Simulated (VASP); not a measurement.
# Pt2Br (P1) in VASP: single point with RPBE

Aim: the single point of Pt2Br with RPBE.

Program: VASP 6.6.1. These are calculated values, not measurements. Logs are shortened: lines on timing, memory, paths and dates and some standing lists are left out, and cuts for length are marked.

## Step 1: The cell of the first run

The typed cell holds 6 atoms: a = 5.480 Å, b = 5.236 Å, c = 5.436 Å, α = 57.29°, β = 60.47°, γ = 59.46°.

## Step 2: Single point, RPBE

Contents of INCAR:

```
SYSTEM = Pt2Br
PREC = Accurate
ENCUT = 500
EDIFF = 1E-6
ISMEAR = 1
SIGMA = 0.1234
LREAL = .FALSE.
LASPH = .TRUE.
NELM = 120
ALGO = Normal
ISIF = 2
LWAVE = .FALSE.
LCHARG = .TRUE.
GGA = RP
LELF = .TRUE.
LVHAR = .TRUE.
NBANDS = 36
GGA_COMPAT = .FALSE.
```

Contents of KPOINTS:

```
Automatic mesh
0
Gamma
  4 4 4
  0 0 0.5
```

Contents of POSCAR:

```
Pt2Br
1.0
   -0.0500300900      3.8823016300      3.8675909900
    3.7535316400      0.1716077800      3.6459541200
    3.8898491700      3.7969823000      0.0352902600
Br Pt
2 4
Direct
    0.9804520000      0.0056810000      0.9696390000
    0.2824580000      0.2520490000      0.2284670000
    0.6328720000      0.6290400000      0.6355490000
    0.1728760000      0.6399940000      0.5984890000
    0.6088660000      0.6087420000      0.1106900000
    0.6316350000      0.1222260000      0.6323320000
```

Potentials or basis: VASP PAW PBE potentials, release 64 (Br, Pt).

Command:

```console
$ cat potpaw_PBE.64/Br/POTCAR potpaw_PBE.64/Pt/POTCAR > POTCAR
$ mpirun -np 1 vasp_std > vasp.out
```

OUTCAR:

```text
SYSTEM = Pt2Br
   PREC = Accurate
   ENCUT = 500
   EDIFF = 1E-6
   ISMEAR = 1
   LREAL = .FALSE.
   LASPH = .TRUE.
   NELM = 120
   ISIF = 2
   GGA = RP

 ion  position               nearest neighbor table
   1  0.980  0.006  0.970-   3 2.87   6 2.91   4 2.98   5 3.04
   2  0.282  0.252  0.228-   5 2.84   4 2.91   3 2.97   3 3.04   4 3.08   6 3.09
   3  0.633  0.629  0.636-   5 2.47   6 2.57   4 2.60   6 2.67   1 2.87   4 2.89   2 2.97   5 2.98
                             2 3.04
   4  0.173  0.640  0.598-   5 2.57   6 2.59   3 2.60   6 2.75   3 2.89   2 2.91   5 2.98   1 2.98
                             2 3.08
   5  0.609  0.609  0.111-   3 2.47   6 2.54   4 2.57   6 2.60   2 2.84   4 2.98   3 2.98   1 3.04

   6  0.632  0.122  0.632-   5 2.54   3 2.57   4 2.59   5 2.60   3 2.67   4 2.75   1 2.91   2 3.09

  LATTYP: Found a triclinic cell.
 ALAT       =     8.8742370427
 B/A-ratio  =     0.5767794924
 C/A-ratio  =     0.6175449047
 COS(alpha) =     0.0036864393
 COS(beta)  =     0.3198846307
 COS(gamma) =     0.8439132576

  Lattice vectors:

 A1 = (   3.6672442000,  -7.3360683700,   3.3890269900)
 A2 = (  -0.1363175300,  -3.6253745200,   3.6106638600)
 A3 = (   0.0500300900,  -3.8823016300,  -3.8675909900)

Analysis of symmetry for initial positions (statically):
=====================================================================
 Subroutine PRICEL returns:
 Original cell was already a primitive cell.

 Routine SETGRP: Setting up the symmetry group for a
 triclinic supercell.

 Subroutine GETGRP returns: Found  1 space group operations
 (whereof  1 operations were pure point group operations)
 out of a pool of  2 trial point group operations.

The static configuration has the point symmetry C_1 .

Analysis of symmetry for dynamics (positions and initial velocities):
=====================================================================
 Subroutine PRICEL returns:
 Original cell was already a primitive cell.

 Routine SETGRP: Setting up the symmetry group for a
 triclinic supercell.

 Subroutine GETGRP returns: Found  1 space group operations
 (whereof  1 operations were pure point group operations)
 out of a pool of  2 trial point group operations.

The dynamic configuration has the point symmetry C_1 .

 Subroutine INISYM returns: Found  1 space group operations
 (whereof  1 operations are pure point group operations),
 and found     1 'primitive' translations

----------------------------------------------------------------------------------------

                                     Primitive cell

  volume of cell :     107.7772

  direct lattice vectors                    reciprocal lattice vectors
    -0.050030090  3.882301630  3.867590990    -0.128390491  0.130359194  0.126043034
     3.753531640  0.171607780  3.645954120     0.134983721 -0.139603846  0.141880951
     3.889849170  3.796982300  0.035290260     0.125174762  0.136388151 -0.135287686

  length of vectors
     5.480239869  5.235592655  5.435921868     0.222181196  0.240499570  0.229288479

  position of ions in fractional coordinates (direct lattice)
     0.980452000  0.005681000  0.969639000
     0.282458000  0.252049000  0.228467000
     0.632872000  0.629040000  0.635549000
     0.172876000  0.639994000  0.598489000
     0.608866000  0.608742000  0.110690000
     0.631635000  0.122226000  0.632332000

  ion indices of the primitive-cell ions
   primitive index   ion index
                 1           1
                 2           2
                 3           3
                 4           4
                 5           5
                 6           6

----------------------------------------------------------------------------------------

 KPOINTS: Automatic mesh

Automatic generation of k-mesh.
 Grid dimensions read from file:
 generate k-points for:    4    4    4

 Generating k-lattice:

  Cartesian coordinates                     Fractional coordinates (reciprocal lattice)
    -0.032097623  0.032589799  0.031510758     0.250000000 -0.000000000 -0.000000000
     0.033745930 -0.034900962  0.035470238     0.000000000  0.250000000 -0.000000000
     0.031293690  0.034097038 -0.033821922     0.000000000 -0.000000000  0.250000000

  Length of vectors
     0.055545299  0.060124892  0.057322120

  Shift w.r.t. Gamma in fractional coordinates (k-lattice)
     0.000000000  0.000000000  0.500000000

 Subroutine IBZKPT returns following result:
 ===========================================

 Found     32 irreducible k-points:

 Following reciprocal coordinates:
            Coordinates               Weight
  0.000000  0.000000  0.125000      2.000000
  0.250000 -0.000000  0.125000      2.000000
  0.500000  0.000000  0.125000      2.000000
 -0.250000 -0.000000  0.125000      2.000000
  0.000000  0.250000  0.125000      2.000000
  0.250000  0.250000  0.125000      2.000000
[... 16 lines left out ...]
  0.500000  0.250000  0.375000      2.000000
 -0.250000  0.250000  0.375000      2.000000
 [... further k-points ...]
   k-points           NKPTS =     32   k-points in BZ     NKDIM =     32   number of bands    NBANDS=     36
   number of dos      NEDOS =    301   number of ions     NIONS =      6
   total plane-waves  NPLWV =  64000
   dimension x,y,z NGX =    40 NGY =   40 NGZ =   40
   dimension x,y,z NGXF=    80 NGYF=   80 NGZF=   80
   ions per type =               2   4
   NGX,Y,Z   is equivalent  to a cutoff of  12.13, 12.70, 12.23 a.u.
   NGXF,Y,Z  is equivalent  to a cutoff of  24.27, 25.40, 24.47 a.u.
 SYSTEM =  Pt2Br
   PREC   = accura    normal or accurate (medium, high low for compatibility)
   ISTART =      0    job   : 0-new  1-cont  2-samecut
   ICHARG =      2    charge: 1-file 2-atom 10-const
   ISPIN  =      1    spin polarized calculation?
   LNONCOLLINEAR =      F non collinear calculations
   LSORBIT =      F    spin-orbit coupling
   LASPH  =      T    aspherical Exc in radial PAW
   ENCUT  =  500.0 eV  36.75 Ry    6.06 a.u.   9.99  9.55  9.91*2*pi/ulx,y,z
   NELM   =    120;   NELMIN=  2; NELMDL= -5     # of ELM steps
   EDIFF  = 0.1E-05   stopping-criterion for ELM
   LREAL  =      F    real-space projection
   EDIFFG = 0.1E-04   stopping-criterion for IOM
   NSW    =      0    number of steps for IOM
   IBRION =     -1    ionic relax: 0-MD 1-quasi-New 2-CG
   NFREE  =      0    steps in history (QN), initial steepest desc. (CG)
   ISIF   =      2    stress and relaxation
   ISYM   =      2    0-nonsym 1-usesym 2-fastsym
   POTIM  = 0.5000    time-step for ionic-motion
   TEBEG  =    0.0;   TEEND  =   0.0 temperature during run
   PSTRESS=    0.0 pullay stress
   NELECT =      54.0000    total number of electrons
   NUPDOWN=      -1.0000    fix difference up-down
   EMIN   =  10.00;   EMAX   =-10.00  energy-range for DOS
   EFERMI =   0.00;   METHOD = LEGACY
   ISMEAR =     1;   SIGMA  =   0.12  broadening in eV -4-tet -1-fermi 0-gaus
   EFERMI_NEDOS =   21; number of points for ismear=-14 and -15
   IALGO  =     38    algorithm
   IMIX   =      4    mixing-type and parameters
     AMIX     =   0.40;   BMIX     =  1.00
     AMIX_MAG =   1.60;   BMIX_MAG =  1.00
  volume/ion in A,a.u.               =      17.96       121.22
  Fermi-wavevector in a.u.,A,eV,Ry     =   1.300261  2.457137 23.003071  1.690678
  Thomas-Fermi vector in A             =   2.431471
   LORBIT       =      0    0 simple, 1 ext, 2 COOP (PROOUT), +10 PAW based schemes
   GGA     = RP    functional components
   LHFCALC =     F    Hartree Fock is set to
   AEXX    =    0.0000 exact exchange contribution
   IVDW    =     0    specifies the selected vdW correction
   LEPSILON=     F    determine dielectric tensor
   LRPA    =     F    only Hartree local field effects (RPA)
 non-spin polarized calculation
 Methfessel and Paxton  Order N= 1 SIGMA  =   0.12
  energy-cutoff  :      500.00
  volume of cell :      107.78
 maximum number of plane-waves:      2751
   NGX = 19   NGY = 19   NGZ = 19

 number of electron      54.0000001 magnetization

 Free energy of the ion-electron system (eV)
  ---------------------------------------------------
  ext. energy  EPLUGINS =         0.00000000
  ---------------------------------------------------
  free energy    TOTEN  =       -19.22352664 eV

  energy without entropy =      -19.22845572  energy(sigma->0) =      -19.22516967

 E-fermi :   7.9260     XC(G=0): -11.8370

 val. band max:        7.8854942242   @ k =   0.0000   0.5000   0.1250
 cond. band min:       7.9339614624   @ k =   0.5000   0.0000   0.3750
 fundamental gap:      0.0484672381
 Fermi energy:         7.9260228594

 k-point     1 :       0.0000    0.0000    0.1250
  band No.  band energies     occupation
      1      -8.3917      2.00000
      2      -6.9713      2.00000
      3      -0.2315      2.00000
      4       1.5964      2.00000
      5       1.8111      2.00000
      6       1.9080      2.00000
[... 28 lines left out ...]
     35      14.2030      0.00000
     36      14.3260      0.00000

 k-point     2 :       0.2500   -0.0000    0.1250
  band No.  band energies     occupation
      1      -8.2649      2.00000
      2      -7.1149      2.00000
      3      -0.0386      2.00000
      4       1.6713      2.00000
      5       1.9618      2.00000
      6       2.1071      2.00000
[... 28 lines left out ...]
     35      13.9027      0.00000
     36      14.8749      0.00000

 k-point     3 :       0.5000    0.0000    0.1250
  band No.  band energies     occupation
      1      -7.9044      2.00000
      2      -7.5072      2.00000
      3       0.1309      2.00000
      4       1.6619      2.00000
      5       2.1496      2.00000
      6       2.3740      2.00000
[... 28 lines left out ...]
     35      14.3489      0.00000
     36      16.0219      0.00000

 k-point     4 :      -0.2500   -0.0000    0.1250
  band No.  band energies     occupation
      1      -8.1509      2.00000
      2      -7.2489      2.00000
      3       0.0360      2.00000
      4       1.6336      2.00000
      5       1.9473      2.00000
      6       2.1349      2.00000
[... 28 lines left out ...]
     35      14.5832      0.00000
     36      15.0160      0.00000

 k-point     5 :       0.0000    0.2500    0.1250
  band No.  band energies     occupation
      1      -8.2592      2.00000
      2      -7.1098      2.00000
      3       0.0351      2.00000
      4       1.7122      2.00000
      5       1.9622      2.00000
      6       2.1281      2.00000
[... 655 lines left out ...]
 k-point    22 :       0.2500    0.2500    0.3750
  band No.  band energies     occupation
      1      -8.2422      2.00000
      2      -7.0954      2.00000
      3       0.0591      2.00000
      4       1.7303      2.00000
      5       1.8634      2.00000
      6       2.1296      2.00000
[... 28 lines left out ...]
     35      14.8224      0.00000
     36      15.4564      0.00000

 k-point    23 :       0.5000    0.2500    0.3750
  band No.  band energies     occupation
      1      -8.0916      2.00000
      2      -7.2536      2.00000
      3       0.2382      2.00000
      4       1.6469      2.00000
      5       1.9107      2.00000
      6       2.2874      2.00000
[... 28 lines left out ...]
     35      15.1434      0.00000
     36      15.9345      0.00000

 k-point    24 :      -0.2500    0.2500    0.3750
  band No.  band energies     occupation
      1      -7.7880      2.00000
      2      -7.5898      2.00000
      3       0.6375      2.00000
      4       1.4521      2.00000
      5       1.8872      2.00000
      6       2.5863      2.00000
[... 28 lines left out ...]
     35      15.4834      0.00000
     36      16.0683      0.00000

 [... further k-points ...]

------------------------ aborting loop because EDIFF is reached ----------------------------------------

  FORCE on cell =-STRESS in cart. coord.  units (eV):
  Direction    XX          YY          ZZ          XY          YZ          ZX
  --------------------------------------------------------------------------------------
  -------------------------------------------------------------------------------------
  Total       13.3577859     10.4922025     10.2104118      0.9720939     -1.2216077     -0.8710244
  in kB      198.5720763    155.9733368    151.7843367     14.4508002    -18.1599835    -12.9483380
  external PRESSURE =     168.7765833 kB  Pullay stress =       0.0000000 kB

 VOLUME and BASIS-vectors are now :
 -----------------------------------------------------------------------------
  energy-cutoff  :      500.00
  volume of cell :      107.78
      direct lattice vectors                 reciprocal lattice vectors
    -0.050030090  3.882301630  3.867590990    -0.128390491  0.130359194  0.126043034
     3.753531640  0.171607780  3.645954120     0.134983721 -0.139603846  0.141880951
     3.889849170  3.796982300  0.035290260     0.125174762  0.136388151 -0.135287686

 POSITION                                       TOTAL-FORCE (eV/Angst)
 -----------------------------------------------------------------------------------
      3.74402      7.48909      3.84692        -0.062039     -0.373900      0.051623
      1.82064      2.00733      2.01945        -0.025094      0.018241     -0.588438
      4.80165      4.97812      4.76357        -1.794529     -0.584374      0.976945
      4.72162      3.05344      3.02312         1.561535     -1.144939     -0.773600
      2.68504      2.88855      4.57820         0.405192      1.643305     -0.177066
      2.88685      4.87413      2.91085        -0.085066      0.441667      0.510537
 -----------------------------------------------------------------------------------
    total drift:                               -0.000050     -0.000215      0.000088

  FREE ENERGIE OF THE ION-ELECTRON SYSTEM (eV)
  ---------------------------------------------------
  free  energy   TOTEN  =       -19.2235266412 eV

  energy  without entropy=      -19.2284557218  energy(sigma->0) =      -19.22516967
```

It took 3.4 min on 1 thread of Intel Xeon 8481C, shared host; peak memory 0.3 GiB.

What came out:

- Free energy: -19.2235 eV
- Pressure: 16.9 GPa
- Largest force: 2.125 eV/Å
- Band gap on the k mesh: zero (bands 27 and 28 overlap by 0.51 eV)

Forces on the atoms (eV/Å):
```
Br  -0.062 -0.374  0.052
Br  -0.025  0.018 -0.588
Pt  -1.795 -0.584  0.977
Pt   1.562 -1.145 -0.774
Pt   0.405  1.643 -0.177
Pt  -0.085  0.442  0.511
```

Levels at points of the mesh, in eV from the Fermi level:
| k point | band 23 | band 24 | band 25 | band 26 | band 27 | band 28 | band 29 | band 30 | band 31 | band 32 |
| --- | --- | --- | --- | --- | --- | --- | --- | --- | --- | --- |
| (0.00, 0.00, 0.12) | -0.76 | -0.68 | -0.62 | -0.44 | 0.42 | 0.74 | 1.14 | 1.49 | 3.80 | 3.98 |

Caveat: the k points lie up to 0.38 Å⁻¹ apart, too coarse for converged energies and pressures of a metal; the PAW data sets were made with another functional, which shifts forces and pressure a little; spin-orbit coupling is left out, which moves the levels of the heavy elements.

The gap in the log of VASP goes by the Fermi energy; the results here count the filled bands.